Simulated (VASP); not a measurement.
## AgCl: single point with HSE06

AgCl:

```xyz
2
Lattice="0.0000 3.1205 2.9932 3.1205 0.0000 2.9932 3.1205 3.1205 0.0000" Properties=species:S:1:pos:R:3 pbc="T T T"
Ag    0.0000    0.0000    0.0000
Cl    1.5602    1.5602    1.4966
```

This cell differs from its parent crystal: biaxial xy strain +4.2%.

```json
{
  "Program": "VASP 6.6.1",
  "Task": "single point",
  "Functional": "HSE06",
  "Potentials or basis": "VASP PAW PBE potentials, release 64 (Ag, Cl)",
  "Cutoff": "400 eV",
  "k mesh": "6 × 6 × 6",
  "Occupations": "gaussian, width 0.01 eV",
  "Spin": "no spin polarisation"
}
```

The pressure is -1.6 GPa and the band gap on the k mesh is 2.78 eV.

Stress tensor (GPa, compression positive):
```
-1.73  0.00  0.00
 0.00 -1.73  0.00
 0.00  0.00 -1.49
```

Levels at points of the mesh, in eV from the valence-band top:
| k point | band 6 | band 7 | band 8 | band 9 | band 10 | band 11 | band 12 | band 13 |
| --- | --- | --- | --- | --- | --- | --- | --- | --- |
| (0.00, 0.00, 0.00) | -2.29 | -0.05 | -0.05 | 0.00 | 2.78 | 9.73 | 9.73 | 9.77 |
| (0.50, 0.00, 0.00) | -2.25 | -2.19 | -0.58 | -0.55 | 5.30 | 8.05 | 9.87 | 10.19 |
| (0.50, 0.50, 0.00) | -2.19 | -1.71 | -1.37 | -1.37 | 6.27 | 6.85 | 10.23 | 11.95 |
| (0.50, 0.00, 0.50) | -2.20 | -1.81 | -1.43 | -1.28 | 6.30 | 7.00 | 9.97 | 11.92 |

It took 50 min on 1 thread of Intel(R) Xeon(R) Platinum 8488C (Sapphire Rapids), on a shared host, peak memory 0.29 GiB.

Caveat: the cell differs from its parent crystal (biaxial xy strain +4.2%); the structure was generated, so it needn't be the stable form of AgCl; the PAW data sets were made with another functional, which shifts forces and pressure a little.
